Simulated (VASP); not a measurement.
Runs of VASP 6.6.1 on Fe. The structure is that of space group Fm-3m (No. 225), or close to it. The cells are those of the table. 

| task | cell | gap on the mesh (eV) | pressure (GPa) | moment (μB) |
| --- | --- | --- | --- | --- |
| electric field gradients | a = 2.413 Å, angles 60.0°, 1 atom | none | 13.9 | 0.73 |
| electric field gradients | a = 2.463 Å, angles 60.0°, 1 atom | none | -0.2 | 1.05 |
| single point | a = 2.511 Å, angles 60.0°, 1 atom | none | -9.9 | (a) |
| single point | a = 2.446 Å, angles 60.0°, 1 atom | none | 4.1 | 0.96 |
| electric field gradients | a = 2.446 Å, angles 60.0°, 1 atom | none | 4.1 | 0.96 |
| electric field gradients | a = 2.479 Å, angles 60.0°, 1 atom | none | -4.3 | 1.11 |
| single point | a = 2.413 Å, angles 60.0°, 1 atom | none | 13.9 | 0.73 |
| single point | a = 2.479 Å, angles 60.0°, 1 atom | none | -4.3 | 1.11 |

Alike in all rows: level PBE; potentials or basis VASP PAW PBE potentials, release 64 (Fe); spin collinear, ferromagnetic start; k mesh 18 × 18 × 18; cutoff (eV) 520; smearing fermi-dirac 0.05 eV.

**Question.** Estimate the missing entries.

**Answer.** (a) 1.33.

A gap of «none» marks levels without a gap at the run's occupations.

Time and hardware: 8 timed runs behind this took 42 to 59 s of wall time each (median 50 s), on one MPI rank of Intel Xeon Platinum 8124M (Skylake/Cascade Lake). Launch command: `mpirun -np 1 vasp_std > vasp.out`. The hosts were shared with other jobs.
